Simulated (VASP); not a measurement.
# MgSe (F-43m) in VASP: single point with PBEsol

Aim: the single point of MgSe with PBEsol.

Everything below comes from runs of VASP 6.6.1. Logs are shortened: lines on timing, memory, paths and dates and some standing lists are left out, and cuts for length are marked.

## Step 1: The cell of the first run

The structure is cubic, space group F-43m (No. 216). The conventional cell has a = 5.937 Å, b = 5.937 Å, c = 5.937 Å, α = 90.00°, β = 90.00°, γ = 90.00°. Mg (site symmetry -43m) has 4 Se at 2.57 Å within 3.4 Å. Within 3.4 Å of Se (site symmetry -43m) lie 4 Mg at 2.57 Å.

## Step 2: Single point, PBEsol

The input, INCAR:

```
SYSTEM = MgSe
  ALGO = Normal
  EDIFF = 1E-6
  ENCUT = 600
  GGA = PS
  GGA_COMPAT = .FALSE.
  ISIF = 2
  ISMEAR = 0
  LASPH = .TRUE.
  LCHARG = .TRUE.
  LELF = .TRUE.
  LREAL = .FALSE.
  LVHAR = .TRUE.
  LWAVE = .FALSE.
  NBANDS = 11
  NELM = 120
  PREC = Accurate
  SIGMA = 0.02
```

The input, KPOINTS:

```
k-points
0
G
  8 8 8
  0 0 0
```

The input, POSCAR:

```
MgSe
1.0
    0.0000000000      2.9684320556      2.9684320556
    2.9684320556      0.0000000000      2.9684320556
    2.9684320556      2.9684320556      0.0000000000
Mg Se
1 1
Direct
    0.0000000000      0.0000000000      0.0000000000
    0.2500000000      0.2500000000      0.2500000000
```

Potentials or basis: VASP PAW PBE potentials, release 64 (Mg, Se).

Started as:

```bash
cat potpaw_PBE.64/Mg/POTCAR potpaw_PBE.64/Se/POTCAR > POTCAR
mpirun -np 1 vasp_std > vasp.out
```

OUTCAR:

```text
SYSTEM = MgSe
   EDIFF = 1E-6
   ENCUT = 600
   GGA = PS
   ISIF = 2
   ISMEAR = 0
   LASPH = .TRUE.
   LREAL = .FALSE.
   NELM = 120
   PREC = Accurate

 ion  position               nearest neighbor table
   1  0.000  0.000  0.000-   2 2.57   2 2.57   2 2.57   2 2.57
   2  0.250  0.250  0.250-   1 2.57   1 2.57   1 2.57   1 2.57

  LATTYP: Found a face centered cubic cell.
 ALAT       =     5.9368641112

  Lattice vectors:

 A1 = (   0.0000000000,   2.9684320556,   2.9684320556)
 A2 = (   2.9684320556,   0.0000000000,   2.9684320556)
 A3 = (   2.9684320556,   2.9684320556,   0.0000000000)

Analysis of symmetry for initial positions (statically):
=====================================================================
 Subroutine PRICEL returns:
 Original cell was already a primitive cell.

 Routine SETGRP: Setting up the symmetry group for a
 face centered cubic supercell.

 Subroutine GETGRP returns: Found 24 space group operations
 (whereof 24 operations were pure point group operations)
 out of a pool of 48 trial point group operations.

The static configuration has the point symmetry T_d .

Analysis of symmetry for dynamics (positions and initial velocities):
=====================================================================
 Subroutine PRICEL returns:
 Original cell was already a primitive cell.

 Routine SETGRP: Setting up the symmetry group for a
 face centered cubic supercell.

 Subroutine GETGRP returns: Found 24 space group operations
 (whereof 24 operations were pure point group operations)
 out of a pool of 48 trial point group operations.

The dynamic configuration has the point symmetry T_d .

 Subroutine INISYM returns: Found 24 space group operations
 (whereof 24 operations are pure point group operations),
 and found     1 'primitive' translations

----------------------------------------------------------------------------------------

                                     Primitive cell

  volume of cell :      52.3132

  direct lattice vectors                    reciprocal lattice vectors
     0.000000000  2.968432056  2.968432056    -0.168439092  0.168439092  0.168439092
     2.968432056  0.000000000  2.968432056     0.168439092 -0.168439092  0.168439092
     2.968432056  2.968432056  0.000000000     0.168439092  0.168439092 -0.168439092

  length of vectors
     4.197996872  4.197996872  4.197996872     0.291745065  0.291745065  0.291745065

  position of ions in fractional coordinates (direct lattice)
     0.000000000  0.000000000  0.000000000
     0.250000000  0.250000000  0.250000000

  ion indices of the primitive-cell ions
   primitive index   ion index
                 1           1
                 2           2

----------------------------------------------------------------------------------------

 KPOINTS: k-points

Automatic generation of k-mesh.
 Grid dimensions read from file:
 generate k-points for:    8    8    8

 Generating k-lattice:

  Cartesian coordinates                     Fractional coordinates (reciprocal lattice)
    -0.021054886  0.021054886  0.021054886     0.125000000  0.000000000  0.000000000
     0.021054886 -0.021054886  0.021054886     0.000000000  0.125000000  0.000000000
     0.021054886  0.021054886 -0.021054886     0.000000000  0.000000000  0.125000000

  Length of vectors
     0.036468133  0.036468133  0.036468133

  Shift w.r.t. Gamma in fractional coordinates (k-lattice)
     0.000000000  0.000000000  0.000000000

 Subroutine IBZKPT returns following result:
 ===========================================

 Found     29 irreducible k-points:

 Following reciprocal coordinates:
            Coordinates               Weight
  0.000000  0.000000  0.000000      1.000000
  0.125000  0.000000  0.000000      8.000000
  0.250000  0.000000  0.000000      8.000000
  0.375000  0.000000  0.000000      8.000000
  0.500000  0.000000  0.000000      4.000000
  0.125000  0.125000  0.000000      6.000000
[... 16 lines left out ...]
  0.500000  0.250000  0.125000     48.000000
 -0.375000  0.250000  0.125000     24.000000
 [... further k-points ...]
   k-points           NKPTS =     29   k-points in BZ     NKDIM =     29   number of bands    NBANDS=     11
   number of dos      NEDOS =    301   number of ions     NIONS =      2
   total plane-waves  NPLWV =  46656
   dimension x,y,z NGX =    36 NGY =   36 NGZ =   36
   dimension x,y,z NGXF=    72 NGYF=   72 NGZF=   72
   ions per type =               1   1
   NGX,Y,Z   is equivalent  to a cutoff of  14.26, 14.26, 14.26 a.u.
   NGXF,Y,Z  is equivalent  to a cutoff of  28.51, 28.51, 28.51 a.u.
 SYSTEM =  MgSe
   PREC   = accura    normal or accurate (medium, high low for compatibility)
   ISTART =      0    job   : 0-new  1-cont  2-samecut
   ICHARG =      2    charge: 1-file 2-atom 10-const
   ISPIN  =      1    spin polarized calculation?
   LNONCOLLINEAR =      F non collinear calculations
   LSORBIT =      F    spin-orbit coupling
   LASPH  =      T    aspherical Exc in radial PAW
   ENCUT  =  600.0 eV  44.10 Ry    6.64 a.u.   8.38  8.38  8.38*2*pi/ulx,y,z
   NELM   =    120;   NELMIN=  2; NELMDL= -5     # of ELM steps
   EDIFF  = 0.1E-05   stopping-criterion for ELM
   LREAL  =      F    real-space projection
   EDIFFG = 0.1E-04   stopping-criterion for IOM
   NSW    =      0    number of steps for IOM
   IBRION =     -1    ionic relax: 0-MD 1-quasi-New 2-CG
   NFREE  =      0    steps in history (QN), initial steepest desc. (CG)
   ISIF   =      2    stress and relaxation
   ISYM   =      2    0-nonsym 1-usesym 2-fastsym
   POTIM  = 0.5000    time-step for ionic-motion
   TEBEG  =    0.0;   TEEND  =   0.0 temperature during run
   PSTRESS=    0.0 pullay stress
   NELECT =       8.0000    total number of electrons
   NUPDOWN=      -1.0000    fix difference up-down
   EMIN   =  10.00;   EMAX   =-10.00  energy-range for DOS
   EFERMI =   0.00;   METHOD = LEGACY
   ISMEAR =     0;   SIGMA  =   0.02  broadening in eV -4-tet -1-fermi 0-gaus
   EFERMI_NEDOS =   21; number of points for ismear=-14 and -15
   IALGO  =     38    algorithm
   IMIX   =      4    mixing-type and parameters
     AMIX     =   0.40;   BMIX     =  1.00
     AMIX_MAG =   1.60;   BMIX_MAG =  1.00
  volume/ion in A,a.u.               =      26.16       176.51
  Fermi-wavevector in a.u.,A,eV,Ry     =   0.875456  1.654372 10.427824  0.766423
  Thomas-Fermi vector in A             =   1.995129
   LORBIT       =      0    0 simple, 1 ext, 2 COOP (PROOUT), +10 PAW based schemes
   GGA     = PS    functional components
   LHFCALC =     F    Hartree Fock is set to
   AEXX    =    0.0000 exact exchange contribution
   IVDW    =     0    specifies the selected vdW correction
   LEPSILON=     F    determine dielectric tensor
   LRPA    =     F    only Hartree local field effects (RPA)
 non-spin polarized calculation
 Gauss-broadening in eV      SIGMA  =   0.02
  energy-cutoff  :      600.00
  volume of cell :       52.31
 maximum number of plane-waves:      1807
 NGX is ok and might be reduce to    36
   NGX = 17   NGY = 17   NGZ = 17

 number of electron       8.0000000 magnetization

 Free energy of the ion-electron system (eV)
  ---------------------------------------------------
  ext. energy  EPLUGINS =         0.00000000
  ---------------------------------------------------
  free energy    TOTEN  =        -8.00604603 eV

  energy without entropy =       -8.00604603  energy(sigma->0) =       -8.00604603

 E-fermi :   0.7133     XC(G=0):  -8.3733

 val. band max:        0.6099504304   @ k =   0.0000   0.0000   0.0000
 cond. band min:       3.1324201957   @ k =   0.0000   0.0000   0.0000
 fundamental gap:      2.5224697653
 Fermi energy:         0.7132784111

 k-point     1 :       0.0000    0.0000    0.0000
  band No.  band energies     occupation
      1     -11.0303      2.00000
      2       0.6100      2.00000
      3       0.6100      2.00000
      4       0.6100      2.00000
      5       3.1324      0.00000
      6       7.6793      0.00000
      7       7.6793      0.00000
      8       7.6793      0.00000
      9      10.8690      0.00000
     10      10.8690      0.00000
     11      12.1808      0.00000

 k-point     2 :       0.1250    0.0000    0.0000
  band No.  band energies     occupation
      1     -10.9562      2.00000
      2      -0.1859      2.00000
      3       0.5488      2.00000
      4       0.5488      2.00000
      5       3.8901      0.00000
      6       7.5071      0.00000
      7       7.8551      0.00000
      8       7.8551      0.00000
      9      10.3051      0.00000
     10      10.3051      0.00000
     11      12.1439      0.00000

 k-point     3 :       0.2500    0.0000    0.0000
  band No.  band energies     occupation
      1     -10.7660      2.00000
      2      -1.4040      2.00000
      3       0.4118      2.00000
      4       0.4118      2.00000
      5       4.6991      0.00000
      6       7.7041      0.00000
      7       7.9311      0.00000
      8       7.9311      0.00000
      9      10.2831      0.00000
     10      10.2831      0.00000
     11      11.3349      0.00000

 k-point     4 :       0.3750    0.0000    0.0000
  band No.  band energies     occupation
      1     -10.5562      2.00000
      2      -2.3149      2.00000
      3       0.2877      2.00000
      4       0.2877      2.00000
      5       4.8000      0.00000
      6       7.6271      0.00000
      7       7.6271      0.00000
      8       8.4127      0.00000
      9      11.3692      0.00000
     10      11.5390      0.00000
     11      11.5390      0.00000

 k-point     5 :       0.5000    0.0000    0.0000
  band No.  band energies     occupation
      1     -10.4624      2.00000
      2      -2.6523      2.00000
      3       0.2395      2.00000
      4       0.2395      2.00000
      5       4.7551      0.00000
      6       7.4725      0.00000
      7       7.4725      0.00000
      8       8.6385      0.00000
      9      12.0750      0.00000
     10      13.3889      0.00000
     11      13.3889      0.00000
[... 211 lines left out ...]
 k-point    21 :       0.5000    0.5000    0.0000
  band No.  band energies     occupation
      1     -10.2774      2.00000
      2      -2.3671      2.00000
      3      -0.5170      2.00000
      4      -0.5170      2.00000
      5       3.8944      0.00000
      6       5.4288      0.00000
      7      11.2478      0.00000
      8      11.8137      0.00000
      9      11.8137      0.00000
     10      14.2002      0.00000
     11      14.2002      0.00000

 k-point    22 :       0.3750    0.2500    0.1250
  band No.  band energies     occupation
      1     -10.6193      2.00000
      2      -1.6204      2.00000
      3      -0.3195      2.00000
      4       0.1836      2.00000
      5       5.6170      0.00000
      6       6.6409      0.00000
      7       7.4774      0.00000
      8       8.9723      0.00000
      9       9.6199      0.00000
     10      12.1805      0.00000
     11      13.7715      0.00000

 k-point    23 :       0.5000    0.2500    0.1250
  band No.  band energies     occupation
      1     -10.4458      2.00000
      2      -2.1100      2.00000
      3      -0.6937      2.00000
      4      -0.0084      2.00000
      5       5.8915      0.00000
      6       6.5792      0.00000
      7       7.7877      0.00000
      8       8.9196      0.00000
      9      10.6696      0.00000
     10      12.7554      0.00000
     11      13.6998      0.00000

 k-point    24 :      -0.3750    0.2500    0.1250
  band No.  band energies     occupation
      1     -10.3695      2.00000
      2      -2.3166      2.00000
      3      -0.8066      2.00000
      4      -0.1093      2.00000
      5       5.9561      0.00000
      6       6.3334      0.00000
      7       8.6522      0.00000
      8       8.8735      0.00000
      9      10.8105      0.00000
     10      12.4274      0.00000
     11      14.0034      0.00000

 [... further k-points ...]

------------------------ aborting loop because EDIFF is reached ----------------------------------------

  FORCE on cell =-STRESS in cart. coord.  units (eV):
  Direction    XX          YY          ZZ          XY          YZ          ZX
  --------------------------------------------------------------------------------------
  -------------------------------------------------------------------------------------
  Total        0.0009337      0.0009337      0.0009337      0.0000000      0.0000000      0.0000000
  in kB        0.0285968      0.0285968      0.0285968      0.0000000      0.0000000      0.0000000
  external PRESSURE =       0.0285968 kB  Pullay stress =       0.0000000 kB

 VOLUME and BASIS-vectors are now :
 -----------------------------------------------------------------------------
  energy-cutoff  :      600.00
  volume of cell :       52.31
      direct lattice vectors                 reciprocal lattice vectors
     0.000000000  2.968432056  2.968432056    -0.168439092  0.168439092  0.168439092
     2.968432056  0.000000000  2.968432056     0.168439092 -0.168439092  0.168439092
     2.968432056  2.968432056  0.000000000     0.168439092  0.168439092 -0.168439092

 POSITION                                       TOTAL-FORCE (eV/Angst)
 -----------------------------------------------------------------------------------
      0.00000      0.00000      0.00000        -0.000000     -0.000000     -0.000000
      1.48422      1.48422      1.48422         0.000000      0.000000      0.000000
 -----------------------------------------------------------------------------------
    total drift:                                0.000000      0.000000      0.000000

  FREE ENERGIE OF THE ION-ELECTRON SYSTEM (eV)
  ---------------------------------------------------
  free  energy   TOTEN  =        -8.0060460278 eV

  energy  without entropy=       -8.0060460278  energy(sigma->0) =       -8.00604603
```

Wall time 36 s (1 thread of Intel Xeon 8259CL, shared host); peak memory 0.21 GiB.

Results:

```
Free energy            : -8.0060 eV
Pressure               : 0.0 GPa
Band gap on the k mesh : 2.52 eV
```

Levels at points of the mesh, in eV from the valence-band top:
```
           k point  band 2  band 3  band 4  band 5  band 6  band 7
(0.00, 0.00, 0.00)    0.00    0.00    0.00    2.52    7.07    7.07
(0.50, 0.00, 0.00)   -3.26   -0.37   -0.37    4.15    6.86    6.86
(0.50, 0.50, 0.00)   -2.98   -1.13   -1.13    3.28    4.82   10.64
```

Caveat: the PAW data sets were made with another functional, which shifts forces and pressure a little.
